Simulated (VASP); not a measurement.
Input of a VASP 6.6.1 run:

INCAR

```
PREC = Accurate ; ENCUT = 520
EDIFF = 1E-6 ; ISMEAR = 0
SIGMA = 0.02 ; LREAL = F
LASPH = T ; NELM = 120
ALGO = Normal ; ISIF = 2
LWAVE = F ; LCHARG = F
GGA = PE ; NELECT = 74.0
NBANDS = 52 ; GGA_COMPAT = F
```

File KPOINTS:

```
Automatic mesh
0
Gamma
  2 2 2
```

File POSCAR:

```
CuSi16
1.0
    0.0000000000      5.4300000000      5.4300000000
    5.4300000000      0.0000000000      5.4300000000
    5.4300000000      5.4300000000      0.0000000000
Si Cu
16 1
Direct
   -0.0145952994      0.0026079979      0.0065954510
    0.1195571143      0.1298448921      0.1207536298
    0.0351941782     -0.0109827162      0.4890020479
    0.1192619819      0.1312626588      0.6309490615
   -0.0143007054      0.5058325219      0.0058968801
    0.1120889416      0.6295548048      0.1287721975
   -0.0144082724      0.5069203607      0.5016843972
    0.1189409756      0.6206623043      0.6300452061
    0.5078315880      0.0003881751     -0.0082781300
    0.6109354396      0.1332912873      0.1279244247
    0.5074010877      0.0011517293      0.5002274983
    0.6636346729      0.1124877560      0.6119103257
    0.4855781342      0.5051964034      0.0041438661
    0.6111865738      0.6280245062      0.1275294361
    0.5075614986      0.4924156749      0.4997959069
    0.6110037113      0.6287348887      0.6322748029
    0.2922210795      0.2372086550      0.7374437980
```

Potentials or basis: VASP PAW PBE potentials, release 64 (Si, Cu).

Command:

```sh
$ cat potpaw_PBE.64/Si/POTCAR potpaw_PBE.64/Cu/POTCAR > POTCAR
$ mpirun -np 1 vasp_std > vasp.out
```

Question: Estimate the largest force.

Answer: 0.032 eV/Å.

Forces in eV/Å, atoms in the order of the input:
```
Si  -0.011  0.001 -0.009
Si   0.014  0.007  0.001
Si   0.003 -0.004 -0.019
Si  -0.011  0.008  0.018
Si   0.005  0.001 -0.003
Si   0.002 -0.002  0.004
Si   0.001 -0.008 -0.012
Si   0.002  0.002  0.032
Si   0.000  0.012 -0.014
Si  -0.002  0.006  0.007
Si   0.000 -0.010 -0.021
Si  -0.001  0.004  0.018
Si   0.004 -0.004 -0.007
Si   0.001  0.003  0.007
Si   0.006 -0.009 -0.007
Si  -0.005  0.004  0.011
Cu  -0.008 -0.012 -0.006
```

Caveat: the k points lie up to 0.50 Å⁻¹ apart; the cell carries a net charge on a neutralising background, which shifts energy and pressure.

Timing: the PBE single point behind this (17 atoms in its input) took 4.6 min of wall time on one MPI rank of Intel Xeon 8481C. The host was shared, so the time is rough.
